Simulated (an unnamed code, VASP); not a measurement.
# Sn3C in VASP and in the unnamed code

The input INCAR:

```
SYSTEM = Sn3C
  ALGO = Normal
  EDIFF = 1E-7
  EDIFFG = -0.04
  ENCUT = 600
  GGA = PE
  IBRION = 2
  ISIF = 3
  ISMEAR = 0
  LASPH = .True.
  LCHARG = .False.
  LREAL = .False.
  LWAVE = .False.
  NELM = 100
  NSW = 90
  PREC = Accurate
  SIGMA = 0.1
```

File KPOINTS:

```
k-points
0
Gamma
  4 4 4
  0 0 0
```

File POSCAR:

```
Sn3C
1.0
   -3.0051834300      3.0051834300      3.0051834300
    3.0051834300     -3.0051834300      3.0051834300
    3.0051834300      3.0051834300     -3.0051834300
Sn C
3 1
Direct
    0.0000000000      0.5000000000      0.5000000000
    0.5000000000      0.0000000000      0.5000000000
    0.5000000000      0.5000000000      0.0000000000
    0.0000000000      0.0000000000      0.0000000000
```

Input for the unnamed code:

```yaml
crystal:
  lattice:
    - [-3.00518343, 3.00518343, 3.00518343]
    - [3.00518343, -3.00518343, 3.00518343]
    - [3.00518343, 3.00518343, -3.00518343]
  atoms:
    - { symbol: Sn, position: [0.0, 0.5, 0.5] }
    - { symbol: Sn, position: [0.5, 0.0, 0.5] }
    - { symbol: Sn, position: [0.5, 0.5, 0.0] }
    - { symbol: C, position: [0.0, 0.0, 0.0] }
basis:
  ecutwfc: 420
kpoints:
  mp_grid: { grid: [4, 4, 4] }
hamiltonian:
  xc: pbe
scf:
  occupations: { method: gaussian, width: 0.1 }
  lower_state_search: "off"
output:
  forces: true
  stress: true
  eigenvalues: true
relax:
  adjacent_minimum: "off"
  f_tol: 0.04
  max_steps: 70
  cell: { stress_tol: 0.4 }
```

Alike in both runs: task relaxation of cell and atoms; functional PBE; k mesh 4 × 4 × 4; occupations gaussian, width 0.1 eV; no spin polarisation.

```csv
,VASP,unnamed code
version,VASP 6.6.1,unnamed code
potentials or method,"VASP PAW PBE potentials, release 64 (Sn_d, C), cutoff 600 eV","scalar-relativistic, plane waves, PAW"
valence electrons in the cell,46,46
```

```csv
,VASP,unnamed code,unnamed code less VASP
"gap on the k mesh at the Fermi level, each at its own relaxed structure (eV)",none,none,-
relaxed volume (Å³/atom),23.06,22.97,-0.089
relaxed cell length with the largest relative difference (Å),4.930,4.924,-0.0063
```

A gap of «none» marks a metal or a gap that the smearing closes.

The k mesh is coarse, so the values compare programs but aren't converged. Noted on VASP's run: the volume moved by over 15 %.

Time and hardware:

- unnamed code: 9.4 s of wall time on 1 thread of an AMD EPYC 7R43 (Zen 3), started by `dft run input.yaml --threads 1 --pin off --max-ram 2560MiB --backend cpu --events-out ev --progress --plain --runs-dir out`.

Each time is that of a single run on a host shared with other jobs, which can slow it. The unnamed code's time covers its whole relaxation, of 4 steps. The unnamed code was a development build. These times show the scale of the cost.
